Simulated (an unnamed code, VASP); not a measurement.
# In: VASP beside the unnamed code

File INCAR:

```
SYSTEM = In
  PREC = Accurate
  ENCUT = 520
  EDIFF = 1E-6
  ISMEAR = 0
  SIGMA = 0.1
  LREAL = .False.
  LASPH = .True.
  NELM = 100
  ALGO = Normal
  ISIF = 2
  LWAVE = .False.
  LCHARG = .False.
  GGA = PE
  NBANDS = 20
```

File KPOINTS:

```
regular mesh
0
Gamma
  6 6 6
  0 0 0
```

POSCAR

```
In
1.0
    0.0000000000      3.1124791717      3.1124791717
    3.1124791717      0.0000000000      3.1124791717
    3.1124791717      3.1124791717      0.0000000000
In
2
Direct
    0.5000000000      0.5000000000      0.5000000000
    0.7500000000      0.7500000000      0.7500000000
```

Input for the unnamed code:

```yaml
crystal:
  lattice:
    - [0.0, 3.1124791717, 3.1124791717]
    - [3.1124791717, 0.0, 3.1124791717]
    - [3.1124791717, 3.1124791717, 0.0]
  atoms:
    - { symbol: In, position: [0.5, 0.5, 0.5] }
    - { symbol: In, position: [0.75, 0.75, 0.75] }
basis:
  ecutwfc: 420
kpoints:
  mp_grid: { grid: [6, 6, 6] }
hamiltonian:
  xc: pbe
scf:
  occupations: { method: gaussian, width: 0.1 }
  lower_state_search: "off"
output:
  forces: true
  stress: true
  eigenvalues: true
```

Alike in both runs: task single point; functional PBE; k mesh 6 × 6 × 6; occupations gaussian, width 0.1 eV; no spin polarisation.

|  | VASP | unnamed code |
| --- | --- | --- |
| version | VASP 6.6.1 | unnamed code |
| potentials or method | VASP PAW PBE potentials, release 64 (In_d) | scalar-relativistic, plane waves, PAW |
| plane-wave cutoff (eV) | 520 | 420 |
| valence electrons in the cell | 26 | 26 |

|  | VASP | unnamed code | unnamed code less VASP |
| --- | --- | --- | --- |
| gap on the k mesh at the Fermi level (eV) | none | none | - |
| pressure (GPa) | 9.3 | 9.3 | -0.02 |

A gap of «none» marks a metal or a gap that the smearing closes.
